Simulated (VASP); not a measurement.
# Co (P6_3/mmc) in VASP: a series of runs

Runs on Co. Level: PBE. Tasks: single point.

Program: VASP 6.6.1. These are calculated values, not measurements. Logs are shortened: lines on timing, memory, paths and dates and some standing lists are left out, and cuts for length are marked.

### 1 The cell of the first run

The structure is hexagonal, space group P6_3/mmc (No. 194). The conventional cell has a = 2.561 Å, b = 2.561 Å, c = 4.141 Å, α = 90.00°, β = 90.00°, γ = 120.00°. Co (site symmetry -6m2) has 12 Co at 2.54 to 2.56 Å within 3.4 Å.

### 2 Single point, PBE, collinear spin, ferromagnetic start (11.76 Å³/atom)

Input file INCAR:

```
SYSTEM = Co
PREC = Accurate
ENCUT = 690
EDIFF = 1E-6
ISMEAR = 0
SIGMA = 0.15
LREAL = .FALSE.
LASPH = .TRUE.
NELM = 200
ALGO = Normal
ISIF = 2
LWAVE = .FALSE.
LCHARG = .FALSE.
ISPIN = 2
MAGMOM = 2.2 2.2
LORBIT = 11
NUPDOWN = 4.4
LMAXMIX = 4
GGA = PE
NBANDS = 28
GGA_COMPAT = .FALSE.
```

Input file KPOINTS:

```
Automatic mesh
0
G
  24 24 12
  0 0 0
```

Input file POSCAR:

```
Co
1.0
    2.5607048027      0.0000000000      0.0000000000
   -1.2803524014      2.2176354108      0.0000000000
    0.0000000000      0.0000000000      4.1414337872
Co
2
Direct
    0.6666666667      0.3333333333      0.2500000000
    0.3333333333      0.6666666667      0.7500000000
```

Potentials or basis: VASP PAW PBE potentials, release 64 (Co_sv).

On the command line:

```sh
> cat potpaw_PBE.64/Co_sv/POTCAR > POTCAR
> mpirun -np 1 vasp_std > vasp.out
```

OUTCAR:

```text
SYSTEM = Co
   PREC = Accurate
   ENCUT = 690
   EDIFF = 1E-6
   ISMEAR = 0
   LREAL = .FALSE.
   LASPH = .TRUE.
   NELM = 200
   ISIF = 2
   ISPIN = 2
   LORBIT = 11
   NUPDOWN = 4.4
   GGA = PE

 ion  position               nearest neighbor table
   1  0.667  0.333  0.250-
   2  0.333  0.667  0.750-

  LATTYP: Found a hexagonal cell.
 ALAT       =     2.5607048027
 C/A-ratio  =     1.6173023079

  Lattice vectors:

 A1 = (   2.5607048027,   0.0000000000,   0.0000000000)
 A2 = (  -1.2803524014,   2.2176354108,   0.0000000000)
 A3 = (   0.0000000000,   0.0000000000,   4.1414337872)

Analysis of symmetry for initial positions (statically):
=====================================================================
 Subroutine PRICEL returns:
 Original cell was already a primitive cell.

 Routine SETGRP: Setting up the symmetry group for a
 hexagonal supercell.

 Subroutine GETGRP returns: Found 24 space group operations
 (whereof 12 operations were pure point group operations)
 out of a pool of 24 trial point group operations.

The static configuration has the point symmetry D_3d.
 The point group associated with its full space group is D_6h.

Analysis of symmetry for dynamics (positions and initial velocities):
=====================================================================
 Subroutine PRICEL returns:
 Original cell was already a primitive cell.

 Routine SETGRP: Setting up the symmetry group for a
 hexagonal supercell.

 Subroutine GETGRP returns: Found 24 space group operations
 (whereof 12 operations were pure point group operations)
 out of a pool of 24 trial point group operations.

The dynamic configuration has the point symmetry D_3d.
 The point group associated with its full space group is D_6h.

Analysis of structural, dynamic, and magnetic symmetry:
=====================================================================
 Subroutine PRICEL returns:
 Original cell was already a primitive cell.

 Routine SETGRP: Setting up the symmetry group for a
 hexagonal supercell.

 Subroutine GETGRP returns: Found 24 space group operations
 (whereof 12 operations were pure point group operations)
 out of a pool of 24 trial point group operations.

The overall configuration has the point symmetry D_3d.
 The point group associated with its full space group is D_6h.

 Subroutine INISYM returns: Found 24 space group operations
 (whereof 12 operations are pure point group operations),
 and found     1 'primitive' translations

----------------------------------------------------------------------------------------

                                     Primitive cell
[... 110 lines left out ...]
     AMIX     =   0.40;   BMIX     =  1.00
     AMIX_MAG =   1.60;   BMIX_MAG =  1.00
  volume/ion in A,a.u.               =      11.76        79.35
  Fermi-wavevector in a.u.,A,eV,Ry     =   1.851119  3.498108 46.622289  3.426642
  Thomas-Fermi vector in A             =   2.901156
   LORBIT       =     11    0 simple, 1 ext, 2 COOP (PROOUT), +10 PAW based schemes
   GGA     = PE    functional components
   LHFCALC =     F    Hartree Fock is set to
   AEXX    =    0.0000 exact exchange contribution
   IVDW    =     0    specifies the selected vdW correction
   LEPSILON=     F    determine dielectric tensor
   LRPA    =     F    only Hartree local field effects (RPA)
 spin polarized calculation
 Gauss-broadening in eV      SIGMA  =   0.15
  energy-cutoff  :      690.00
  volume of cell :       23.52
 maximum number of plane-waves:      1002
 NGX is ok and might be reduce to    24

 number of electron      34.0000017 magnetization       4.4000002

 Free energy of the ion-electron system (eV)
  ---------------------------------------------------
  ext. energy  EPLUGINS =         0.00000000
  ---------------------------------------------------
  free energy    TOTEN  =       -13.71385974 eV

  energy without entropy =      -13.68723855  energy(sigma->0) =      -13.70054915

 E-fermi :  10.5670     XC(G=0): -13.4328

 val. band max:       12.3381485861   @ k =   0.3750   0.0833   0.4167
 cond. band min:      10.5694765525   @ k =   0.1667  -0.0000   0.0000
 fundamental gap:     -1.7686720337
 Fermi energy:        12.3427189213

 spin component 1

 k-point     1 :       0.0000    0.0000    0.0000
  band No.  band energies     occupation
      1     -85.7234      1.00000
      2     -85.6845      1.00000
      3     -49.0449      1.00000
      4     -48.8607      1.00000
      5     -48.8607      1.00000
      6     -48.8257      1.00000
[... 733 lines left out ...]
     27      31.6857      0.00000
     28      33.5156      0.00000

 [... further k-points ...]

 spin component 2

 k-point     1 :       0.0000    0.0000    0.0000
  band No.  band energies     occupation
      1     -83.1248      1.00000
      2     -83.0824      1.00000
      3     -46.5352      1.00000
      4     -46.3159      1.00000
      5     -46.3159      1.00000
      6     -46.2776      1.00000
[... 733 lines left out ...]
     27      32.3319      0.00000
     28      34.1298      0.00000

 [... further k-points ...]
[... 5 lines left out ...]
  --------------------------------------------------------------------------------------
  -------------------------------------------------------------------------------------
  Total       -0.9700965     -0.9700965     -0.3803905      0.0000000      0.0000000      0.0000000
  in kB      -66.0883816    -66.0883816    -25.9143227      0.0000000      0.0000000      0.0000000
  external PRESSURE =     -52.6970286 kB  Pullay stress =       0.0000000 kB

 VOLUME and BASIS-vectors are now :
 -----------------------------------------------------------------------------
  energy-cutoff  :      690.00
  volume of cell :       23.52
      direct lattice vectors                 reciprocal lattice vectors
     2.560704803  0.000000000  0.000000000     0.390517485  0.225465375  0.000000000
    -1.280352401  2.217635411  0.000000000     0.000000000  0.450930750  0.000000000
     0.000000000  0.000000000  4.141433787     0.000000000  0.000000000  0.241462269

 POSITION                                       TOTAL-FORCE (eV/Angst)
 -----------------------------------------------------------------------------------
      1.28035      0.73921      1.03536         0.000000     -0.000000      0.000000
     -0.00000      1.47842      3.10608         0.000000      0.000000      0.000000
 -----------------------------------------------------------------------------------
    total drift:                                0.000000     -0.000000      0.000000

  FREE ENERGIE OF THE ION-ELECTRON SYSTEM (eV)
  ---------------------------------------------------
  free  energy   TOTEN  =       -13.7138597413 eV

  energy  without entropy=      -13.6872385499  energy(sigma->0) =      -13.70054915

 total charge

# of ion       s       p       d       tot
------------------------------------------
    1        2.244   6.118   6.605  14.967
    2        2.244   6.118   6.605  14.967
--------------------------------------------------
tot          4.487  12.236  13.210  29.933

 magnetization (x)

# of ion       s       p       d       tot
------------------------------------------
    1        0.011   0.013   2.129   2.153
    2        0.011   0.013   2.129   2.153
--------------------------------------------------
tot          0.022   0.026   4.257   4.305
```

OSZICAR:

```text
N       E                     dE             d eps       ncg     rms          rms(c)
DAV:   1     0.682225804641E+03    0.68223E+03   -0.22688E+04 62048   0.423E+03
DAV:   2     0.399370074682E+02   -0.64229E+03   -0.61694E+03 71184   0.984E+02
DAV:   3    -0.153124028976E+02   -0.55249E+02   -0.54158E+02 71912   0.283E+02
DAV:   4    -0.161953652840E+02   -0.88296E+00   -0.88219E+00 69724   0.331E+01
DAV:   5    -0.162377279691E+02   -0.42363E-01   -0.42362E-01 65336   0.777E+00    0.169E+01
DAV:   6    -0.143172748193E+02    0.19205E+01   -0.13046E+01 58636   0.991E+01    0.193E+01
DAV:   7    -0.137441954451E+02    0.57308E+00   -0.19649E+00 61460   0.380E+01    0.656E+00
DAV:   8    -0.137263080087E+02    0.17887E-01   -0.78550E-02 75952   0.662E+00    0.244E+00
DAV:   9    -0.137145607946E+02    0.11747E-01   -0.70742E-03 68140   0.238E+00    0.666E-01
DAV:  10    -0.137138533699E+02    0.70742E-03   -0.21639E-03 75508   0.116E+00    0.966E-02
DAV:  11    -0.137138641259E+02   -0.10756E-04   -0.10718E-04 60788   0.186E-01    0.660E-02
DAV:  12    -0.137138622168E+02    0.19091E-05   -0.78920E-06 68456   0.651E-02    0.309E-02
DAV:  13    -0.137138600500E+02    0.21669E-05   -0.33563E-06 46208   0.334E-02    0.266E-03
DAV:  14    -0.137138597413E+02    0.30866E-06   -0.22431E-07 28648   0.944E-03
   1 F= -.13713860E+02 E0= -.13700549E+02  d E =-.266212E-01  mag=     4.4000
```

It took 6.7 min on 1 thread of Intel Xeon 6975P-C (Granite Rapids), shared host; peak memory 0.6 GiB.

What came out:

```
Free energy                                           : -13.7139 eV
Pressure                                              : -5.3 GPa
Net moment                                            : 4.40 μB per cell
Site moments                                          : Co +2.15 μB
Valence electrons inside the program's atomic spheres : Co 14.97
```

Stress tensor (GPa, compression positive):
```
-6.61  0.00  0.00
 0.00 -6.61  0.00
 0.00  0.00 -2.59
```

Caveat: the cell stands under tension; the total moment is fixed, so each spin has its own Fermi level and the state may be an excited one.

(Part 1 of 2 ends here.)
